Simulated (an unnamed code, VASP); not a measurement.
**Sn12HO23 in VASP and in the unnamed code**

```
Sn H O
1.0
    -5.37331    5.37331    1.61623
    -5.37331   -5.37331    1.61623
     0.00000    0.00000    9.69740
Sn H O
12 1 23
Direct
  0.18385 0.48034 0.05655
  0.18745 0.48340 0.39038
  0.18656 0.48232 0.72228
  0.47909 0.81848 0.11677
  0.48263 0.81788 0.45120
  0.48152 0.81734 0.78325
  0.51830 0.18166 0.21624
  0.52159 0.18330 0.54940
  0.51970 0.18244 0.88274
  0.82451 0.53351 0.28411
  0.81929 0.51920 0.61199
  0.82083 0.52659 0.93639
  0.69098 0.36118 0.14908
  0.70650 0.38436 0.48417
  0.70480 0.38248 0.82088
  0.38176 0.29586 0.05332
  0.38691 0.29997 0.38538
  0.38693 0.29968 0.71929
  0.61347 0.69740 0.28002
  0.61832 0.70162 0.61431
  0.61362 0.69695 0.95009
  0.29526 0.61847 0.18084
  0.29981 0.61863 0.51483
  0.29473 0.61916 0.84928
  0.04713 0.36750 0.26565
  0.05275 0.36485 0.59772
  0.04746 0.36518 0.93263
  0.36495 0.95036 0.28165
  0.36541 0.95140 0.61385
  0.36393 0.94988 0.94717
  0.93899 0.63253 0.07217
  0.95474 0.64495 0.40578
  0.95255 0.64096 0.73359
  0.63801 0.05029 0.05167
  0.63987 0.05203 0.38399
  0.63866 0.05107 0.71888
```

Alike in both runs: functional PBE; k mesh 2 × 2 × 1; occupations gaussian, width 0.05 eV; collinear spin.

The unnamed code relaxed the structure, and its values are those at the end. VASP's run is a single point on that final structure, the one shown.

|  | VASP | unnamed code |
| --- | --- | --- |
| version | VASP 6.6.1 | unnamed code |
| potentials or method | VASP PAW PBE potentials, release 64 (Sn_d, H, O) | scalar-relativistic, plane waves, PAW |
| plane-wave cutoff (eV) | 520 | 420 |
| valence electrons in the cell | 307 | 307 |

VASP gave:

* rms of the force components (eV/Å): 0.019
* net moment per atom (μB): 0.00

Task: What did the unnamed code give for the same quantities?

Result: rms of the force components (eV/Å): 0.007; net moment per atom (μB): 0.00.

The unnamed code's warnings: filled band counts differ across k points, seeded moment not kept.

The k mesh is coarse, so the values compare programs but aren't converged.

Cost of the runs:

- unnamed code: 272 s of wall time on 4 threads of an Arm Neoverse N1, started by `dft run input.yaml --threads 4 --pin off --max-ram 10240MiB --backend cpu --events-out ev --progress --plain --runs-dir out`.

Each time is that of a single run on a shared host, so it is rough. The unnamed code's time covers its whole relaxation, of 7 steps. The unnamed code was a development build.
